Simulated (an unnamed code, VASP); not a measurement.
**One calculation of InSe, two programs**

```
In Se
1.0
     4.03164    0.00000    0.00000
    -2.01582    3.49150    0.00000
     0.00000    0.00000   16.76223
In Se
4 4
Direct
  0.33333 0.66667 0.16666
  0.66667 0.33333 0.66666
  0.33333 0.66667 0.33334
  0.66667 0.33333 0.83334
  0.33333 0.66667 0.58988
  0.66667 0.33333 0.08988
  0.33333 0.66667 0.91012
  0.66667 0.33333 0.41012
```

Alike in both runs: functional PBE; dispersion D3(BJ); k mesh 12 × 12 × 2; occupations gaussian, width 0.02 eV; no spin polarisation.

The unnamed code relaxed the structure, and its values are those at the end. VASP's run is a single point on that final structure, the one shown.

```csv
,VASP,unnamed code
version,VASP 6.6.1,unnamed code
potentials or method,"VASP PAW PBE potentials, release 64 (In_d, Se)","scalar-relativistic, plane waves, PAW"
plane-wave cutoff (eV),520,600
valence electrons in the cell,76,116
```

The unnamed code gave:

| Property | Result |
| --- | --- |
| gap on the k mesh at the Fermi level (eV) | 0.37 |
| least direct gap on the mesh (eV) | 0.37 |
| pressure (GPa) | 0.0 |
| rms of the force components (eV/Å) | 0.001 |

Q: Which values does VASP return?

A: gap on the k mesh at the Fermi level (eV): 0.36; least direct gap on the mesh (eV): 0.36; pressure (GPa): 0.0; rms of the force components (eV/Å): 0.009.

VASP's potentials hold 76 valence electrons a cell and the unnamed code's 116, so a difference there can come from the potentials and not from the codes.

Cost of the runs:

|  | unnamed code | VASP |
| --- | --- | --- |
| wall time | 68 s | not given |
| run on | 4 threads | 1 core |
| processor | Intel Xeon Platinum 8488C (Sapphire Rapids) | Intel Xeon 8259CL |
| launch command | `dft run input.yaml --threads 4 --pin off --max-ram 10240MiB --backend cpu --events-out ev --progress --plain --runs-dir out` | `mpirun -np 1 vasp_std > vasp.out` |

Each time is that of a single run on a shared host, so it is rough. The unnamed code's time covers its whole relaxation, of 5 steps. The unnamed code was a development build.
